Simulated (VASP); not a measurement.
# Cd (P6/mmm) in VASP: notebook

The runs below take Cd through single point, relaxation of cell and atoms, with PBE.

Everything below comes from runs of VASP 6.6.1. Logs are shortened: lines on timing, memory, paths and dates and some standing lists are left out, and cuts for length are marked.

## 1. The cell of the first run

Symmetry: P6/mmm, No. 191, hexagonal system. Conventional cell: a = 4.953 Å, b = 4.953 Å, c = 2.968 Å, α = 90.00°, β = 90.00°, γ = 120.00°. Cd (site symmetry 6/mmm) has 14 Cd at 2.97 to 3.22 Å within 3.9 Å. Cd (site symmetry -6m2) has 11 Cd at 2.86 to 3.22 Å within 3.8 Å.

This isn't the form of Cd at room conditions, which is hcp.

## 2. Single point, PBE

File INCAR:

```
SYSTEM = Cd
ALGO = Normal
EDIFF = 1E-7
ENCUT = 520
GGA = PE
ISIF = 2
ISMEAR = -1
LASPH = .TRUE.
LCHARG = .FALSE.
LREAL = .FALSE.
LWAVE = .FALSE.
NBANDS = 25
NELM = 100
PREC = Accurate
SIGMA = 0.05
```

File KPOINTS:

```
k-points
0
G
  8 8 10
  0 0 0
```

File POSCAR:

```
Cd
1.0
    4.9534823187      0.0000000000      0.0000000000
   -2.4767411593      4.2898415252      0.0000000000
    0.0000000000      0.0000000000      2.9678339872
Cd
3
Direct
    0.0000000000      0.0000000000      0.0000000000
    0.3333333333      0.6666666667      0.5000000000
    0.6666666667      0.3333333333      0.5000000000
```

Potentials or basis: VASP PAW PBE potentials, release 64 (Cd).

Launch:

```
cat potpaw_PBE.64/Cd/POTCAR > POTCAR
mpirun -np 1 vasp_std > vasp.out
```

OUTCAR:

```text
SYSTEM = Cd
   EDIFF = 1E-7
   ENCUT = 520
   GGA = PE
   ISIF = 2
   ISMEAR = -1
   LASPH = .TRUE.
   LREAL = .FALSE.
   NELM = 100
   PREC = Accurate

 ion  position               nearest neighbor table
   1  0.000  0.000  0.000-   2 3.22   3 3.22   2 3.22   3 3.22   2 3.22   2 3.22   3 3.22   3 3.22
                             3 3.22   3 3.22   2 3.22   2 3.22
   2  0.333  0.667  0.500-   3 2.86   3 2.86   3 2.86   1 3.22   1 3.22   1 3.22   1 3.22   1 3.22
                             1 3.22
   3  0.667  0.333  0.500-   2 2.86   2 2.86   2 2.86   1 3.22   1 3.22   1 3.22   1 3.22   1 3.22
                             1 3.22

  LATTYP: Found a hexagonal cell.
 ALAT       =     4.9534823187
 C/A-ratio  =     0.5991409268

  Lattice vectors:

 A1 = (   4.9534823187,   0.0000000000,   0.0000000000)
 A2 = (  -2.4767411593,   4.2898415252,   0.0000000000)
 A3 = (   0.0000000000,   0.0000000000,   2.9678339872)

Analysis of symmetry for initial positions (statically):
=====================================================================
 Subroutine PRICEL returns:
 Original cell was already a primitive cell.

 Routine SETGRP: Setting up the symmetry group for a
 hexagonal supercell.

 Subroutine GETGRP returns: Found 24 space group operations
 (whereof 24 operations were pure point group operations)
 out of a pool of 24 trial point group operations.

The static configuration has the point symmetry D_6h.

Analysis of symmetry for dynamics (positions and initial velocities):
=====================================================================
 Subroutine PRICEL returns:
 Original cell was already a primitive cell.

 Routine SETGRP: Setting up the symmetry group for a
 hexagonal supercell.

 Subroutine GETGRP returns: Found 24 space group operations
 (whereof 24 operations were pure point group operations)
 out of a pool of 24 trial point group operations.

The dynamic configuration has the point symmetry D_6h.

 Subroutine INISYM returns: Found 24 space group operations
 (whereof 24 operations are pure point group operations),
 and found     1 'primitive' translations

----------------------------------------------------------------------------------------

                                     Primitive cell

  volume of cell :      63.0654

  direct lattice vectors                    reciprocal lattice vectors
[... 87 lines left out ...]
   ENCUT  =  520.0 eV  38.22 Ry    6.18 a.u.   9.21  9.21  5.52*2*pi/ulx,y,z
   NELM   =    100;   NELMIN=  2; NELMDL= -5     # of ELM steps
   EDIFF  = 0.1E-06   stopping-criterion for ELM
   LREAL  =      F    real-space projection
   EDIFFG = 0.1E-05   stopping-criterion for IOM
   NSW    =      0    number of steps for IOM
   IBRION =     -1    ionic relax: 0-MD 1-quasi-New 2-CG
   NFREE  =      0    steps in history (QN), initial steepest desc. (CG)
   ISIF   =      2    stress and relaxation
   ISYM   =      2    0-nonsym 1-usesym 2-fastsym
   POTIM  = 0.5000    time-step for ionic-motion
   TEBEG  =    0.0;   TEEND  =   0.0 temperature during run
   PSTRESS=    0.0 pullay stress
   NELECT =      36.0000    total number of electrons
   NUPDOWN=      -1.0000    fix difference up-down
   EMIN   =  10.00;   EMAX   =-10.00  energy-range for DOS
   EFERMI =   0.00;   METHOD = LEGACY
   ISMEAR =    -1;   SIGMA  =   0.05  broadening in eV -4-tet -1-fermi 0-gaus
   EFERMI_NEDOS =   21; number of points for ismear=-14 and -15
   IALGO  =     38    algorithm
   IMIX   =      4    mixing-type and parameters
     AMIX     =   0.40;   BMIX     =  1.00
     AMIX_MAG =   1.60;   BMIX_MAG =  1.00
  volume/ion in A,a.u.               =      21.02       141.86
  Fermi-wavevector in a.u.,A,eV,Ry     =   1.358038  2.566319 25.092769  1.844267
  Thomas-Fermi vector in A             =   2.484905
   LORBIT       =      0    0 simple, 1 ext, 2 COOP (PROOUT), +10 PAW based schemes
   GGA     = PE    functional components
   LHFCALC =     F    Hartree Fock is set to
   AEXX    =    0.0000 exact exchange contribution
   IVDW    =     0    specifies the selected vdW correction
   LEPSILON=     F    determine dielectric tensor
   LRPA    =     F    only Hartree local field effects (RPA)
 non-spin polarized calculation
  energy-cutoff  :      520.00
  volume of cell :       63.07
 maximum number of plane-waves:      1727
 NGX is ok and might be reduce to    40

 number of electron      36.0000008 magnetization

 Free energy of the ion-electron system (eV)
  ---------------------------------------------------
  ext. energy  EPLUGINS =         0.00000000
  ---------------------------------------------------
  free energy    TOTEN  =        -1.92365482 eV

  energy without entropy =       -1.91561568  energy(sigma->0) =       -1.91963525

 E-fermi :   3.2573     XC(G=0): -11.1815

 val. band max:        3.1609723670   @ k =   0.1250   0.0000   0.1000
 cond. band min:       3.2704560095   @ k =   0.2500   0.1250   0.4000
 fundamental gap:      0.1094836425
 Fermi energy:         3.2572744322

 k-point     1 :       0.0000    0.0000    0.0000
  band No.  band energies     occupation
      1      -6.9088      2.00000
      2      -6.3161      2.00000
      3      -6.2917      2.00000
      4      -6.1302      2.00000
      5      -6.1302      2.00000
      6      -5.9555      2.00000
[... 661 lines left out ...]
     24      12.4117      0.00000
     25      13.2824      0.00000

 [... further k-points ...]

------------------------ aborting loop because EDIFF is reached ----------------------------------------

  FORCE on cell =-STRESS in cart. coord.  units (eV):
  Direction    XX          YY          ZZ          XY          YZ          ZX
  --------------------------------------------------------------------------------------
  -------------------------------------------------------------------------------------
  Total        2.5447790      2.5447790      2.5522246      0.0000000     -0.0000000      0.0000000
  in kB       64.6500975     64.6500975     64.8392533      0.0000000     -0.0000000      0.0000000
  external PRESSURE =      64.7131494 kB  Pullay stress =       0.0000000 kB

 VOLUME and BASIS-vectors are now :
 -----------------------------------------------------------------------------
  energy-cutoff  :      520.00
  volume of cell :       63.07
      direct lattice vectors                 reciprocal lattice vectors
     4.953482319  0.000000000  0.000000000     0.201878181  0.116554422  0.000000000
    -2.476741159  4.289841525  0.000000000     0.000000000  0.233108844  0.000000000
     0.000000000  0.000000000  2.967833987     0.000000000  0.000000000  0.336946071

 POSITION                                       TOTAL-FORCE (eV/Angst)
 -----------------------------------------------------------------------------------
      0.00000      0.00000      0.00000         0.000000      0.000000      0.000000
     -0.00000      2.85989      1.48392        -0.000000      0.000000      0.000000
      2.47674      1.42995      1.48392         0.000000     -0.000000      0.000000
 -----------------------------------------------------------------------------------
    total drift:                                0.000000     -0.000000      0.000000

  FREE ENERGIE OF THE ION-ELECTRON SYSTEM (eV)
  ---------------------------------------------------
  free  energy   TOTEN  =        -1.9236548174 eV

  energy  without entropy=       -1.9156156821  energy(sigma->0) =       -1.91963525
```

OSZICAR:

```text
N       E                     dE             d eps       ncg     rms          rms(c)
DAV:   1     0.289308547467E+03    0.28931E+03   -0.19573E+04  3024   0.146E+03
DAV:   2     0.507648382557E+01   -0.28423E+03   -0.27414E+03  3065   0.390E+02
DAV:   3    -0.206391542467E+01   -0.71404E+01   -0.71147E+01  3514   0.721E+01
DAV:   4    -0.207855506214E+01   -0.14640E-01   -0.14636E-01  3286   0.293E+00
DAV:   5    -0.207859436791E+01   -0.39306E-04   -0.39305E-04  3679   0.146E-01    0.623E+00
DAV:   6    -0.193296864755E+01    0.14563E+00   -0.38486E-01  3385   0.663E+00    0.480E+00
DAV:   7    -0.192372652020E+01    0.92421E-02   -0.48918E-02  3395   0.188E+00    0.207E+00
DAV:   8    -0.192355340329E+01    0.17312E-03   -0.55157E-03  3245   0.862E-01    0.116E-01
DAV:   9    -0.192360821789E+01   -0.54815E-04   -0.39455E-05  3699   0.638E-02    0.402E-02
DAV:  10    -0.192365490658E+01   -0.46689E-04   -0.44226E-05  3264   0.595E-02    0.565E-03
DAV:  11    -0.192365481738E+01    0.89196E-07   -0.22247E-07  3188   0.487E-03
   1 F= -.19236548E+01 E0= -.19196352E+01  d E =-.803914E-02
```

stdout:

```text
POSCAR found type information on POSCAR Cd
 POSCAR found :  1 types and       3 ions
 scaLAPACK will be used
 LDA part: xc-table for (Slater+PW92), standard interpolation
 POSCAR, INCAR and KPOINTS ok, starting setup
 FFT: planning ... GRIDC
 FFT: planning ... GRID_SOFT
 FFT: planning ... GRID
 WAVECAR not read
 entering main loop
```

It took 27 s on 1 thread of Intel Xeon 6975P-C (Granite Rapids), shared host; peak memory 0.22 GiB.

What came out:

```yaml
Free_energy: -1.9237 eV
Pressure: 6.5 GPa
Band_gap_on_the_k_mesh: zero (bands 18 and 19 overlap by 4.50 eV)
```

Levels at points of the mesh, in eV from the Fermi level:
```csv
k point,band 14,band 15,band 16,band 17,band 18,band 19,band 20,band 21,band 22,band 23
"(0.00, 0.00, 0.00)",-8.96,-8.46,-8.46,0.35,0.57,0.73,0.73,0.75,0.75,8.26
"(0.50, 0.00, 0.00)",-8.60,-8.42,-6.65,-6.56,-2.43,-1.03,7.04,7.04,7.67,7.68
"(0.00, 0.00, 0.50)",-8.54,-8.21,-3.89,-3.76,3.47,3.69,3.69,3.89,4.81,4.81
"(0.50, 0.00, 0.50)",-8.44,-8.31,-2.36,-1.73,-1.28,-0.79,2.42,2.47,3.01,4.21
```

Caveat: the cell stands under pressure.

## 3. Relaxation of cell and atoms, PBE, target pressure 6.1 GPa, at which the enthalpy is minimised

File INCAR:

```
SYSTEM = Cd
PREC = Accurate
ENCUT = 600
EDIFF = 1E-6
ISMEAR = -1
SIGMA = 0.05
LREAL = .FALSE.
LASPH = .TRUE.
NELM = 80
ALGO = Normal
ISIF = 3
LWAVE = .FALSE.
LCHARG = .FALSE.
GGA = PE
IBRION = 2
NSW = 60
EDIFFG = -0.005
PSTRESS = 61.0
```

File KPOINTS:

```
Automatic mesh
0
G
  15 15 14
  0 0 0
```

File POSCAR:

```
Cd
1.0
    2.9625117332      0.0000000000      0.0000000000
   -1.4812558666      2.5656104199      0.0000000000
    0.0000000000      0.0000000000      2.7847610292
Cd
1
Direct
    0.0000000000      0.0000000000      0.0000000000
```

Potentials or basis: VASP PAW PBE potentials, release 64 (Cd).

Launch:

```
cat potpaw_PBE.64/Cd/POTCAR > POTCAR
mpirun -np 1 vasp_std > vasp.out
```

Wall time 57 s (1 thread of Intel Xeon 6975P-C (Granite Rapids), shared host); peak memory 0.19 GiB.

Results (log left out):

| Quantity | Value |
| --- | --- |
| Free energy | -0.6277 eV |
| Relaxed volume | 22.36 Å³/atom |
| Relaxed cell | a = 2.949 Å, b = 2.949 Å, c = 2.967 Å, α = 90.00°, β = 90.00°, γ = 120.00° |
| Space group after relaxing (to 0.1 Å) | P6/mmm (No. 191) |
| Energy change on relaxing (the run minimises the enthalpy) | -80.4 meV/atom |
| Ionic steps | 9 |
| Pressure after relaxing | 6.1 GPa |
| Band gap on the k mesh | zero (bands 6 and 7 overlap by 6.58 eV) |

Step by step:
```csv
step,energy change (eV),largest force (eV/Å),pressure (GPa),volume (Å³)
1,0.0000,0.0000,10.60,21.17
2,-0.1008,0.0000,4.25,23.02
3,-0.0868,0.0000,5.37,22.61
4,-0.0879,0.0000,5.30,22.64
5,-0.0806,0.0000,6.01,22.37
6,-0.0759,0.0000,6.42,22.24
7,-0.0762,0.0000,6.39,22.25
8,-0.0802,0.0000,6.12,22.35
9,-0.0804,0.0000,6.10,22.36
```

Final structure:
```
Cd
1.0
     2.94948    0.00000    0.00000
    -1.47474    2.55433    0.00000
     0.00000    0.00000    2.96731
Cd
1
Direct
  0.00000 0.00000 0.00000
```

Levels at points of the mesh, in eV from the Fermi level:
```tsv
k point	band 3	band 4	band 5	band 6	band 7	band 8	band 9	band 10
(0.00, 0.00, 0.00)	-9.18	-8.59	-8.30	-8.30	8.90	13.15	15.10	15.10
(0.00, 0.00, 0.50)	-9.10	-8.66	-8.66	-3.48	-2.98	17.23	18.68	19.68
```

Caveat: the cell is relaxed towards a set pressure, so the run minimises the enthalpy, not the energy.

[end of part 1 of 2]

The gap in the log of VASP goes by the Fermi energy; the results here count the filled bands.